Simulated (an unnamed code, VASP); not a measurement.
**One calculation of PtSe2, two programs**

The input POSCAR:

```
PtSe2
1.0
    3.7240000000      0.0000000000      0.0000000000
   -1.8620000000      3.2250786000      0.0000000000
    0.0000000000      0.0000000000      5.0620000000
Pt Se
1 2
Direct
    0.0000000000      0.0000000000      0.0000000000
    0.3333333300      0.6666666700      0.2500000000
    0.6666666700      0.3333333300      0.7500000000
```

File INCAR.step1:

```
PREC = Accurate
ENCUT = 550
ISMEAR = -1
SIGMA = 0.1
LREAL = False
LASPH = True
NELM = 120
GGA = PE
ALGO = Normal
EDIFF = 1E-5
LWAVE = True
LCHARG = False
GGA_COMPAT = False
IBRION = 2
ISIF = 3
EDIFFG = -0.005
NELMIN = 4
NSW = 100
```

INCAR.step2

```
PREC = Accurate
ENCUT = 550
EDIFF = 1E-7
ISMEAR = -1
SIGMA = 0.1
LREAL = False
LASPH = True
NELM = 120
ALGO = Normal
ISIF = 3
LWAVE = False
LCHARG = False
METAGGA = R2SCAN
LMIXTAU = True
IVDW = 13
VDW_S6 = 1.0
VDW_S8 = 0.6018749
VDW_A1 = 0.51559235
VDW_A2 = 5.77342911
IBRION = 2
NSW = 60
EDIFFG = -0.01
ISTART = 1
GGA_COMPAT = False
NELMIN = 4
```

The input KPOINTS:

```
regular mesh
0
Gamma
  10 10 7
```

Input for the unnamed code:

```yaml
crystal:
  lattice:
    - [3.724, 0.0, 0.0]
    - [-1.862, 3.2250786, 0.0]
    - [0.0, 0.0, 5.062]
  atoms:
    - { symbol: Pt, position: [0.0, 0.0, 0.0] }
    - { symbol: Se, position: [0.33333333, 0.66666667, 0.25] }
    - { symbol: Se, position: [0.66666667, 0.33333333, 0.75] }
kpoints:
  mp_grid:
    grid: [10, 10, 7]
    shift: [0.0, 0.0, 0.0]
hamiltonian:
  xc: r2scan
  dispersion: d4
scf:
  occupations:
    method: fermi_dirac
relax:
  max_steps: 40
  cell: {}
```

Alike in both runs: task relaxation of cell and atoms; functional r2SCAN; dispersion D4; k mesh 10 × 10 × 7; no spin polarisation.

|  | VASP | unnamed code |
| --- | --- | --- |
| version | VASP 6.6.1 | unnamed code |
| potentials or method | VASP PAW PBE potentials, release 64 (Pt, Se), cutoff 550 eV | plane waves, PAW |
| occupations | fermi-dirac, width 0.1 eV | fermi-dirac |
| valence electrons in the cell | 22 | 50 |

VASP gave:

- relaxed volume (Å³/atom): 21.22
- relaxed length of the cell vector where the two differ most in proportion (Å): 5.268

Q: Estimate the unnamed code's values.

A: Relaxed volume (Å³/atom): 21.32; relaxed length of the cell vector where the two differ most in proportion (Å): 5.304.

VASP's potentials were made for PBE, not for r2SCAN. VASP's potentials hold 22 valence electrons a cell and the unnamed code's 50, so a difference there can come from the potentials and not from the codes.

Spin-orbit coupling is off throughout.
